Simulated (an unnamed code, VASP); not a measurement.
## Sr: VASP beside the unnamed code

```
Sr
1.0
     4.41713    0.00000    0.00000
    -2.20856    3.82535    0.00000
     0.00000    0.00000    6.52238
Sr
2
Direct
  0.33333 0.66667 0.25000
  0.66667 0.33333 0.75000
```

Change from the starting cell: strain +e along x and -e along y +0.0000, strain +e along z and -e/2 along x and y -0.0700.

Alike in both runs: task single point; functional PBE; k mesh 12 × 12 × 6; occupations gaussian, width 0.15 eV; no spin polarisation.

```csv
,VASP,unnamed code
version,VASP 6.6.1,unnamed code
potentials or method,"VASP PAW PBE potentials, release 64 (Sr_sv)","scalar-relativistic, plane waves, PAW"
plane-wave cutoff (eV),520,420
valence electrons in the cell,20,20
```

```tsv
	VASP	unnamed code	unnamed code less VASP
gap on the k mesh at the Fermi level (eV)	none	none	-
pressure (GPa)	0.2	0.1	0.00
traceless stress, the component that is largest in VASP (GPa)	1.34	1.34	-0.003
```

A gap of «none» marks a metal or a gap that the smearing closes. The functional is the same, so the differences come from potentials, cutoffs and numerics.

Cost of the runs:

- unnamed code: 6.1 s of wall time on 1 thread of an Arm Neoverse V1, started by `dft run input.yaml --threads 1 --pin off --max-ram 2048MiB --backend cpu --events-out ev --progress --plain --runs-dir out`.

Each run was timed once on a host shared with other jobs, which can slow it. A run may also have computed things that aren't shown. The unnamed code was a development build. These times show the scale of the cost.
